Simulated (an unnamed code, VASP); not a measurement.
**ScSi3: VASP beside the unnamed code**

```
CELL_PARAMETERS angstrom
0.00590 4.23775 0.00523
-0.00238 -0.00561 3.79910
8.00875 0.00654 0.00307
ATOMIC_POSITIONS crystal
Sc 0.04675 0.99996 0.00096
Sc 0.04632 0.99994 0.50077
Si 0.52874 0.50004 0.99859
Si 0.52828 0.49984 0.49875
Si 0.90900 0.49999 0.25017
Si 0.90858 0.50006 0.75032
Si 0.51623 0.99993 0.25027
Si 0.51609 0.00024 0.75017
```

Change from the starting cell: Cu3Au (L1_2) type (Pm-3m, No. 221); cell x2, atoms moved at random (sigma 0.15 Å) and cell strained at random (1.5 %), then relaxed without symmetry.

Alike in both runs: functional PBE; k mesh 6 × 6 × 4; occupations gaussian, width 0.1 eV; no spin polarisation.

The unnamed code relaxed the structure, and its values are those at the end. VASP's run is a single point on that final structure, the one shown.

|  | VASP | unnamed code |
| --- | --- | --- |
| version | VASP 6.6.1 | unnamed code |
| potentials or method | VASP PAW PBE potentials, release 64 (Sc_sv, Si), cutoff 500 eV | scalar-relativistic, plane waves, PAW |
| valence electrons in the cell | 46 | 46 |

|  | VASP | unnamed code | unnamed code less VASP |
| --- | --- | --- | --- |
| gap on the k mesh at the Fermi level (eV) | none | none | - |
| pressure (GPa) | 0.0 | 0.0 | -0.08 |
| rms of the force components (eV/Å) | 0.009 | 0.004 | -0.0045 |

A gap of «none» marks a metal or a gap that the smearing closes.

Time and hardware:

|  | VASP | unnamed code |
| --- | --- | --- |
| wall time | not given | 9.4 min |
| run on | 1 core | 1 thread |
| processor | Intel Xeon 8259CL | AMD EPYC 7R43 (Zen 3) |
| launch command | `mpirun -np 1 vasp_std > vasp.out` | `dft run input.yaml --threads 1 --pin off --max-ram 2560MiB --backend cpu --events-out ev --progress --plain --runs-dir out` |

Each run was timed once on a shared host, so it is rough. The unnamed code's time covers its whole relaxation, of 12 steps. The unnamed code was a development build. These times show the scale of the cost.
